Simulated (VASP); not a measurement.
# H15O8 (a cell with a defect) in VASP: single point with PBE+D3(BJ)

Aim: the single point of H15O8 (a cell with a defect) with PBE+D3(BJ).

All numbers are computed with VASP 6.6.1; they aren't measurements. Logs are shortened: lines on timing, memory, paths and dates and some standing lists are left out, and cuts for length are marked.

## 1. The cell of the first run

The cell holds a defect, 23 atoms: a = 4.669 Å, b = 4.669 Å, c = 6.810 Å, α = 90.00°, β = 90.00°, γ = 90.00°.

## 2. Single point, PBE+D3(BJ)

Contents of INCAR:

```
SYSTEM = H15O8
PREC     = Accurate       ! precision mode
ENCUT    = 520            ! plane-wave cutoff, eV
EDIFF    = 1E-6           ! SCF threshold, eV
ISMEAR   = -1             ! smearing method
SIGMA    = 0.05           ! smearing width, eV
LREAL    = .FALSE.        ! projectors in reciprocal space
LASPH    = .TRUE.         ! aspherical terms in the spheres
NELM     = 120            ! most SCF steps
ALGO     = Normal         ! electronic algorithm
ISIF     = 2              ! what is computed and relaxed
LWAVE    = .FALSE.        ! write WAVECAR
LCHARG   = .FALSE.        ! write CHGCAR
GGA      = PE             ! functional
IVDW     = 12             ! dispersion correction
NBANDS   = 48             ! bands
NELECT   = 64.0         
GGA_COMPAT= .FALSE.
```

Contents of KPOINTS:

```
regular mesh
0
G
  2 2 1
  0 0 0
```

Contents of POSCAR:

```
H15O8
1.0
    4.6690000000      0.0000000000      0.0000000000
    0.0000000000      4.6690000000      0.0000000000
    0.0000000000      0.0000000000      6.8100000000
H O
15 8
Direct
    0.0063182694      0.1529877918      0.3262701909
    0.3337759692     -0.0106660955      0.0561527166
    0.6545512958      0.0298779182      0.0261820852
    0.5133433283      0.7847933176      0.6509104258
    0.6465838509      0.4539515956      0.1885903084
    0.4848147355      0.0229813665      0.4427459618
    0.1321910473      0.0440351253      0.6903671072
    0.5515099593      0.6210965946      0.8156093979
    0.8871278646      0.5289141144      0.5597650514
    0.0520454059      0.8152923538      0.2867988253
    0.2005782823      0.4235168130      0.5246842878
    0.0013707432      0.3641893339      0.9183700441
    0.7916684515      0.0766116942      0.7100146843
    0.0573570358      0.7308631399      0.9337885463
    0.3264724780      0.4591989719      0.1641262849
   -0.0820304134     -0.0290854573      0.2543759178
    0.0283358321      0.4937888199      0.4476505140
    0.0952238167      0.5420218462     -0.0208957416
   -0.0348254444      0.0579995716      0.7884434655
    0.5867423431      0.5929106875      0.6747577093
    0.5010494753     -0.1105375883      1.0195888399
    0.4149068323      0.0611694153      0.5767400881
    0.4817948169      0.4023345470      0.2522466960
```

Potentials or basis: VASP PAW PBE potentials, release 64 (H, O).

The run is started by

```bash
$ cat potpaw_PBE.64/H/POTCAR potpaw_PBE.64/O/POTCAR > POTCAR
$ mpirun -np 1 vasp_std > vasp.out
```

OUTCAR:

```text
SYSTEM = H15O8
   PREC = Accurate
   ENCUT = 520
   EDIFF = 1E-6
   ISMEAR = -1
   LREAL = .FALSE.
   LASPH = .TRUE.
   NELM = 120
   ISIF = 2
   GGA = PE
   IVDW = 12
   NELECT = 64.0
 IVDW          = 12

 ion  position               nearest neighbor table
   1  0.006  0.153  0.326-  16 1.06
   2  0.334  0.989  0.056-  21 0.94
   3  0.655  0.030  0.026-  21 0.97
   4  0.513  0.785  0.651-  20 0.97
   5  0.647  0.454  0.189-  23 0.92
   6  0.485  0.023  0.443-  22 0.99
   7  0.132  0.044  0.690-  19 1.03
   8  0.552  0.621  0.816-  20 0.98
   9  0.887  0.529  0.560-  17 1.02
  10  0.052  0.815  0.287-  16 0.98
  11  0.201  0.424  0.525-  17 1.01
  12  0.001  0.364  0.918-  18 1.03
  13  0.792  0.077  0.710-  19 0.97
  14  0.057  0.731  0.934-  18 0.95
  15  0.326  0.459  0.164-  23 0.98
  16  0.918  0.971  0.254-  10 0.98   1 1.06
  17  0.028  0.494  0.448-  11 1.01   9 1.02
  18  0.095  0.542  0.979-  14 0.95  12 1.03
  19  0.965  0.058  0.788-  13 0.97   7 1.03
  20  0.587  0.593  0.675-   4 0.97   8 0.98
  21  0.501  0.889  0.020-   2 0.94   3 0.97
  22  0.415  0.061  0.577-   6 0.99
  23  0.482  0.402  0.252-   5 0.92  15 0.98

  LATTYP: Found a simple tetragonal cell.
 ALAT       =     4.6690000000
 C/A-ratio  =     1.4585564361

  Lattice vectors:

 A1 = (   4.6690000000,   0.0000000000,   0.0000000000)
 A2 = (   0.0000000000,   4.6690000000,   0.0000000000)
 A3 = (   0.0000000000,   0.0000000000,   6.8100000000)

Analysis of symmetry for initial positions (statically):
=====================================================================
 Subroutine PRICEL returns:
 Original cell was already a primitive cell.

 Routine SETGRP: Setting up the symmetry group for a
 simple tetragonal supercell.

 Subroutine GETGRP returns: Found  1 space group operations
 (whereof  1 operations were pure point group operations)
 out of a pool of 16 trial point group operations.

The static configuration has the point symmetry C_1 .

Analysis of symmetry for dynamics (positions and initial velocities):
=====================================================================
 Subroutine PRICEL returns:
 Original cell was already a primitive cell.

 Routine SETGRP: Setting up the symmetry group for a
 simple tetragonal supercell.

 Subroutine GETGRP returns: Found  1 space group operations
 (whereof  1 operations were pure point group operations)
 out of a pool of 16 trial point group operations.

The dynamic configuration has the point symmetry C_1 .

 Subroutine INISYM returns: Found  1 space group operations
 (whereof  1 operations are pure point group operations),
 and found     1 'primitive' translations

----------------------------------------------------------------------------------------

                                     Primitive cell

  volume of cell :     148.4550

  direct lattice vectors                    reciprocal lattice vectors
     4.669000000  0.000000000  0.000000000     0.214178625  0.000000000  0.000000000
     0.000000000  4.669000000  0.000000000     0.000000000  0.214178625  0.000000000
     0.000000000  0.000000000  6.810000000     0.000000000  0.000000000  0.146842878

  length of vectors
     4.669000000  4.669000000  6.810000000     0.214178625  0.214178625  0.146842878

  position of ions in fractional coordinates (direct lattice)
     0.006318269  0.152987792  0.326270191
     0.333775969  0.989333905  0.056152717
     0.654551296  0.029877918  0.026182085
     0.513343328  0.784793318  0.650910426
     0.646583851  0.453951596  0.188590308
     0.484814736  0.022981366  0.442745962
[... 15 lines left out ...]
     0.414906832  0.061169415  0.576740088
     0.481794817  0.402334547  0.252246696

  ion indices of the primitive-cell ions
   primitive index   ion index
                 1           1
                 2           2
                 3           3
                 4           4
                 5           5
                 6           6
[... 15 lines left out ...]
                22          22
                23          23

----------------------------------------------------------------------------------------

 KPOINTS: regular mesh

Automatic generation of k-mesh.
 Grid dimensions read from file:
 generate k-points for:    2    2    1

 Generating k-lattice:

  Cartesian coordinates                     Fractional coordinates (reciprocal lattice)
     0.107089312  0.000000000  0.000000000     0.500000000  0.000000000  0.000000000
     0.000000000  0.107089312  0.000000000     0.000000000  0.500000000  0.000000000
     0.000000000  0.000000000  0.146842878     0.000000000  0.000000000  1.000000000

  Length of vectors
     0.107089312  0.107089312  0.146842878

  Shift w.r.t. Gamma in fractional coordinates (k-lattice)
     0.000000000  0.000000000  0.000000000

 Subroutine IBZKPT returns following result:
 ===========================================

 Found      4 irreducible k-points:

 Following reciprocal coordinates:
            Coordinates               Weight
  0.000000  0.000000  0.000000      1.000000
  0.500000  0.000000  0.000000      1.000000
  0.000000  0.500000  0.000000      1.000000
  0.500000  0.500000  0.000000      1.000000
   k-points           NKPTS =      4   k-points in BZ     NKDIM =      4   number of bands    NBANDS=     48
   number of dos      NEDOS =    301   number of ions     NIONS =     23
   total plane-waves  NPLWV =  69984
   dimension x,y,z NGX =    36 NGY =   36 NGZ =   54
   dimension x,y,z NGXF=    72 NGYF=   72 NGZF=  108
   ions per type =              15   8
   NGX,Y,Z   is equivalent  to a cutoff of  12.82, 12.82, 13.18 a.u.
   NGXF,Y,Z  is equivalent  to a cutoff of  25.64, 25.64, 26.36 a.u.
 SYSTEM =  H15O8
   PREC   = accura    normal or accurate (medium, high low for compatibility)
   ISTART =      0    job   : 0-new  1-cont  2-samecut
   ICHARG =      2    charge: 1-file 2-atom 10-const
   ISPIN  =      1    spin polarized calculation?
   LNONCOLLINEAR =      F non collinear calculations
   LSORBIT =      F    spin-orbit coupling
   LASPH  =      T    aspherical Exc in radial PAW
   ENCUT  =  520.0 eV  38.22 Ry    6.18 a.u.   8.68  8.68 12.66*2*pi/ulx,y,z
   NELM   =    120;   NELMIN=  2; NELMDL= -5     # of ELM steps
   EDIFF  = 0.1E-05   stopping-criterion for ELM
   LREAL  =      F    real-space projection
   EDIFFG = 0.1E-04   stopping-criterion for IOM
   NSW    =      0    number of steps for IOM
   IBRION =     -1    ionic relax: 0-MD 1-quasi-New 2-CG
   NFREE  =      0    steps in history (QN), initial steepest desc. (CG)
   ISIF   =      2    stress and relaxation
   ISYM   =      2    0-nonsym 1-usesym 2-fastsym
   POTIM  = 0.5000    time-step for ionic-motion
   TEBEG  =    0.0;   TEEND  =   0.0 temperature during run
   PSTRESS=    0.0 pullay stress
   NELECT =      64.0000    total number of electrons
   NUPDOWN=      -1.0000    fix difference up-down
   EMIN   =  10.00;   EMAX   =-10.00  energy-range for DOS
   EFERMI =   0.00;   METHOD = LEGACY
   ISMEAR =    -1;   SIGMA  =   0.05  broadening in eV -4-tet -1-fermi 0-gaus
   EFERMI_NEDOS =   21; number of points for ismear=-14 and -15
   IALGO  =     38    algorithm
   IMIX   =      4    mixing-type and parameters
     AMIX     =   0.40;   BMIX     =  1.00
     AMIX_MAG =   1.60;   BMIX_MAG =  1.00
  volume/ion in A,a.u.               =       6.45        43.56
  Fermi-wavevector in a.u.,A,eV,Ry     =   1.236716  2.337054 20.809644  1.529466
  Thomas-Fermi vector in A             =   2.371313
   LORBIT       =      0    0 simple, 1 ext, 2 COOP (PROOUT), +10 PAW based schemes
   GGA     = PE    functional components
   LHFCALC =     F    Hartree Fock is set to
   AEXX    =    0.0000 exact exchange contribution
   IVDW    =    12    specifies the selected vdW correction
   LEPSILON=     F    determine dielectric tensor
   LRPA    =     F    only Hartree local field effects (RPA)
 non-spin polarized calculation
  energy-cutoff  :      520.00
  volume of cell :      148.46
 maximum number of plane-waves:      4026
 NGX is ok and might be reduce to    36
   NGX = 17   NGY = 17   NGZ = 25

 number of electron      64.0000011 magnetization

 Free energy of the ion-electron system (eV)
  ---------------------------------------------------
  ext. energy  EPLUGINS =         0.00000000
  ---------------------------------------------------
  free energy    TOTEN  =      -109.53708667 eV

  energy without entropy =     -109.53708667  energy(sigma->0) =     -109.53708667

 E-fermi :   1.0102     XC(G=0):  -9.1007

 val. band max:       -0.1979682462   @ k =   0.5000   0.0000   0.0000
 cond. band min:       3.5347474248   @ k =   0.0000   0.0000   0.0000
 fundamental gap:      3.7327156710
 Fermi energy:         1.0102495329

 k-point     1 :       0.0000    0.0000    0.0000
  band No.  band energies     occupation
      1     -21.3218      2.00000
      2     -20.5576      2.00000
      3     -20.3573      2.00000
      4     -20.1544      2.00000
      5     -19.8682      2.00000
      6     -19.7473      2.00000
[... 36 lines left out ...]
     43      11.0284      0.00000
     44      11.1489      0.00000

 k-point     2 :       0.5000    0.0000    0.0000
  band No.  band energies     occupation
      1     -21.0340      2.00000
      2     -20.7751      2.00000
      3     -20.2510      2.00000
      4     -20.0586      2.00000
      5     -19.9565      2.00000
      6     -19.8946      2.00000
[... 36 lines left out ...]
     43      10.5644      0.00000
     44      10.6674      0.00000

 k-point     3 :       0.0000    0.5000    0.0000
  band No.  band energies     occupation
      1     -21.0435      2.00000
      2     -20.6442      2.00000
      3     -20.4055      2.00000
      4     -20.0738      2.00000
      5     -20.0508      2.00000
      6     -19.5870      2.00000
[... 36 lines left out ...]
     43      10.3535      0.00000
     44      10.9272      0.00000

 k-point     4 :       0.5000    0.5000    0.0000
  band No.  band energies     occupation
      1     -20.9108      2.00000
      2     -20.5146      2.00000
      3     -20.4205      2.00000
      4     -20.1513      2.00000
      5     -20.0313      2.00000
      6     -19.6230      2.00000
[... 36 lines left out ...]
     43      10.5470      0.00000
     44      11.0389      0.00000
 [bands above 44 left out]

------------------------ aborting loop because EDIFF is reached ----------------------------------------

 Edisp (eV)   -1.28777

 E8    (eV) :    -0.2703

  FORCE on cell =-STRESS in cart. coord.  units (eV):
  Direction    XX          YY          ZZ          XY          YZ          ZX
  --------------------------------------------------------------------------------------
  -------------------------------------------------------------------------------------
  Total      11.96127    13.25570    10.15733    -0.70270    -3.90511     0.21347
  in kB     129.09012   143.06003   109.62140    -7.58380   -42.14530     2.30384
  external pressure =      127.26 kB  Pullay stress =        0.00 kB

 VOLUME and BASIS-vectors are now :
 -----------------------------------------------------------------------------
  energy-cutoff  :      520.00
  volume of cell :      148.46
      direct lattice vectors                 reciprocal lattice vectors
     4.669000000  0.000000000  0.000000000     0.214178625  0.000000000  0.000000000
     0.000000000  4.669000000  0.000000000     0.000000000  0.214178625  0.000000000
     0.000000000  0.000000000  6.810000000     0.000000000  0.000000000  0.146842878

 POSITION                                       TOTAL-FORCE (eV/Angst)
 -----------------------------------------------------------------------------------
      0.02950      0.71430      2.22190        -1.193207     -1.650870     -0.738737
      1.55840      4.61920      0.38240        -1.231284      0.811938      0.599190
      3.05610      0.13950      0.17830         0.076746     -0.287539      0.407547
      2.39680      3.66420      4.43270        -0.775514      2.245550     -1.796629
      3.01890      2.11950      1.28430         2.844974      1.139413     -1.401541
      2.26360      0.10730      3.01510        -0.425273      0.430266      0.529865
[... 15 lines left out ...]
      1.93720      0.28560      3.92760         0.129489     -0.132695     -0.111252
      2.24950      1.87850      1.71780        -2.273225     -1.220233      1.301397
 -----------------------------------------------------------------------------------
    total drift:                                0.000378     -0.000422     -0.000682

  FREE ENERGIE OF THE ION-ELECTRON SYSTEM (eV)
  ---------------------------------------------------
  free  energy   TOTEN  =      -110.8248606026 eV

  energy  without entropy=     -110.8248606026  energy(sigma->0) =     -110.82486060
```

Wall time 54 s (1 thread of Intel Xeon (Emerald Rapids), shared host); peak memory 0.25 GiB.

Results:

| Quantity | Value |
| --- | --- |
| Free energy | -110.8249 eV |
| Largest force | 3.370 eV/Å |
| Dispersion energy per atom | -0.056 eV |

Forces on the atoms (eV/Å):
```
H   -1.193 -1.651 -0.739
H   -1.231  0.812  0.599
H    0.077 -0.288  0.408
H   -0.776  2.246 -1.797
H    2.845  1.139 -1.402
H   -0.425  0.430  0.530
H    0.448  0.170 -0.332
H    0.308 -0.731  0.306
H   -0.249  0.015 -0.969
H   -0.461 -0.112  0.453
H   -0.203  0.208 -0.938
H    0.495  1.362 -0.455
H   -0.908 -0.002 -0.478
H   -1.021  0.803 -1.236
H   -0.164  0.344 -0.359
O    1.895  2.435  0.820
O    0.564 -0.685  1.846
O   -0.091 -2.933  1.164
O    0.531  0.250  0.640
O    0.690 -2.050  1.741
O    1.014 -0.410 -0.991
O    0.129 -0.133 -0.111
O   -2.273 -1.220  1.301
```

Levels at points of the mesh, in eV from the Fermi level:
```
           k point  band 28  band 29  band 30  band 31  band 32  band 33  band 34  band 35  band 36  band 37
(0.00, 0.00, 0.00)    -2.95    -2.85    -2.70    -2.01    -1.25     2.52     5.91     6.42     6.64     6.93
(0.50, 0.00, 0.00)    -3.00    -2.85    -2.71    -2.11    -1.21     4.74     4.80     6.40     6.96     7.37
(0.00, 0.50, 0.00)    -2.95    -2.90    -2.74    -1.77    -1.53     4.50     5.06     6.48     6.93     7.30
(0.50, 0.50, 0.00)    -3.06    -2.77    -2.58    -1.81    -1.59     5.09     5.85     6.51     6.86     7.00
```

Caveat: the k points lie up to 0.92 Å⁻¹ apart, too coarse for converged energies, forces and pressures; the cell carries a net charge on a neutralising background, which shifts energy and pressure; the cell is charged against a uniform background, so pressure and absolute levels hang on convention.
